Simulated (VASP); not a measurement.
Write the native input for VASP 6.6.1 that does the following.

- Task: single point
- Functional: PBE
- Dispersion: D3(BJ)
- Potentials or basis: VASP PAW PBE potentials, release 64 (Zr_sv, S, Ag)
- Cutoff: 400 eV
- k mesh: 2 × 2 × 1
- Occupations: gaussian, width 0.02 eV
- Spin: collinear spin
- Starting moments: [0.06, 0.0, 0.06, 0.05, 0.0, 0.0, 0.0, 0.0, 0.0, 0.0, 0.0, 0.0, 0.0] μB
- Dipole correction: no
- Further INCAR settings: ALGO = Normal; EDIFF = 1e-06; NBANDS = 70; NELMDL = -8

The structure of Zr4AgS8 lies in POSCAR:

```
Zr4AgS8
1.0
    7.3600000000      0.0000000000      0.0000000000
   -3.6800000000      6.3739470000      0.0000000000
    0.0000000000      0.0000000000     13.9000000000
Zr S Ag
4 8 1
Direct
    0.0158936185      0.0109731066      0.1824866187
    0.0173415347      0.5065624173      0.1806207194
    0.5204132279      0.0095245536      0.1806798561
    0.5122307432      0.5146128451      0.1790501439
    0.3663011302      0.1905259018      0.2901679137
    0.1818950553      0.3395123932      0.0758158273
    0.3487470396      0.6780633727      0.2882092086
    0.1835094642      0.8433515371      0.0798413669
    0.8515644923      0.1753124085      0.2882315827
    0.6826885682      0.3440836581      0.0786055396
    0.8363752206      0.6605580498      0.2901543165
    0.6872931393      0.8449485068      0.0758208633
    0.1158624521      0.9110507194      0.3908912230
```

These files were run (other wordings do the same):

INCAR

```
PREC = Accurate
ENCUT = 400
EDIFF = 1E-6
ISMEAR = 0
SIGMA = 0.02
LREAL = F
LASPH = T
NELM = 200
ALGO = Normal
ISIF = 2
LWAVE = F
LCHARG = F
ISPIN = 2
MAGMOM = 0.06 0 0.06 0.05 0 0 0 0 0 0 0 0 0
LORBIT = 11
LMAXMIX = 4
GGA = PE
IVDW = 12
NBANDS = 70
GGA_COMPAT = F
NELMDL = -8
```

KPOINTS

```
Automatic mesh
0
Gamma
  2 2 1
```

Potentials or basis: VASP PAW PBE potentials, release 64 (Zr_sv, S, Ag).

Command:

```sh
$ cat potpaw_PBE.64/Zr_sv/POTCAR potpaw_PBE.64/S/POTCAR potpaw_PBE.64/Ag/POTCAR > POTCAR
$ mpirun -np 1 vasp_std > vasp.out
```

Results of the run:

```yaml
Largest_force: 0.021 eV/Å
Net_moment: 0.50 μB per cell
Site_moments: Zr +0.08, +0.06 (each value once); S -0.00, +0.00, +0.01 (each value once); Ag +0.01 μB
Valence_electrons_inside_the_program's_atomic_spheres: Zr 9.62, 9.63, 9.65 (each value once); S 3.75, 3.76 (each value once); Ag 9.80
Dispersion_energy_per_atom: -0.255 eV
```

Caveat: the k points lie up to 0.49 Å⁻¹ apart; there is no dipole correction, which matters where the two faces differ.

Run time: 22 min on 1 thread of Intel Xeon 8259CL, with other jobs on the host, peak memory 0.77 GiB.
